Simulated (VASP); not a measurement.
H2RuCl:

```
H Ru Cl
1.0
    -3.13857   -0.07896    0.07068
     0.10271   -0.04567   -4.64331
    -0.13676   -5.57917   -0.05443
H Ru Cl
4 2 2
Direct
  0.44123 0.52974 0.83682
  0.08121 0.44479 0.29580
  0.05741 0.45361 0.65541
  0.47218 0.50281 0.18780
  0.49925 0.50456 0.52994
  0.05494 0.54918 0.96542
  0.43596 0.99958 0.51727
  0.95780 0.01572 0.01154
```

```yaml
Program: VASP 6.6.1
Task: relaxation of cell and atoms
Functional: PBE
Potentials_or_basis: VASP PAW PBE potentials, release 64 (H, Ru_pv, Cl)
Cutoff: 600 eV
k_mesh: 6 × 6 × 4
Occupations: gaussian, width 0.2 eV
Spin: no spin polarisation
```

At the start: pressure 13.2 GPa; volume 10.15 Å³/atom.

Q: How do energy, volume and symmetry change on relaxing?

A: Over 35 steps the energy falls by 239.4 meV/atom and the volume is 10.43 Å³/atom (+2.8 %); space group P1 (No. 1, to 0.1 Å) before and after.

Step by step:
```csv
step,energy change (eV),largest force (eV/Å),pressure (GPa),volume (Å³)
1,0.0000,7.4314,13.19,81.21
2,-1.3897,0.7800,-6.79,91.25
3,-1.5482,1.2313,-2.98,86.85
4,-1.5492,1.0973,-3.69,87.39
5,-1.5499,1.1574,-3.36,87.15
6,-1.6775,0.5980,-0.86,84.79
7,-1.6958,0.8992,0.87,83.56
8,-1.7792,0.5452,1.08,82.95
9,-1.8175,0.4278,1.89,82.15
10,-1.8723,0.2791,-0.16,83.58
11,-1.8762,0.2953,-0.76,84.08
12,-1.8943,0.1470,0.03,83.56
13,-1.8954,0.2304,0.29,83.40
14,-1.9056,0.1223,0.17,83.42
15,-1.9059,0.1212,0.16,83.43
16,-1.9087,0.0635,-0.14,83.62
17,-1.9091,0.0803,-0.27,83.72
18,-1.9103,0.0621,0.11,83.47
19,-1.9103,0.0627,0.13,83.46
20,-1.9112,0.0447,0.02,83.51
21,-1.9113,0.0655,-0.04,83.54
22,-1.9120,0.0455,0.00,83.53
23,-1.9121,0.0593,-0.02,83.52
24,-1.9126,0.0308,0.04,83.48
25,-1.9126,0.0318,0.03,83.48
26,-1.9130,0.0300,-0.02,83.50
27,-1.9133,0.0315,-0.09,83.53
28,-1.9135,0.0301,-0.04,83.50
29,-1.9139,0.0383,0.08,83.44
30,-1.9140,0.0437,0.11,83.42
31,-1.9142,0.0296,0.04,83.47
32,-1.9144,0.0549,-0.11,83.58
33,-1.9147,0.0408,-0.10,83.57
34,-1.9149,0.0289,-0.06,83.52
35,-1.9152,0.0223,0.03,83.45
```

Final structure:
```xyz
8
Lattice="-3.1812 0.0279 0.0044 0.0057 -0.0032 -4.6503 0.0487 -5.6416 -0.0011" Properties=species:S:1:pos:R:3 pbc="T T T"
H    -1.5442   -4.6225   -2.5075
H    -0.0353   -1.8338   -2.1942
H    -0.0143   -3.7673   -2.1062
H    -1.6129   -0.9218   -2.4688
Ru   -1.7091   -2.7382   -2.3143
Ru   -3.1164   -5.5186   -2.3435
Cl   -1.4008   -2.9235   -4.6346
Cl   -3.0739   -0.1417   -0.0191
```

Cost: the PBE cell relaxation behind this (8 atoms in its input) took 48 min on one MPI rank of Intel Xeon 6975P-C (Granite Rapids). Launch command: `mpirun -np 1 vasp_std > vasp.out`. The host was shared, so the time is rough.
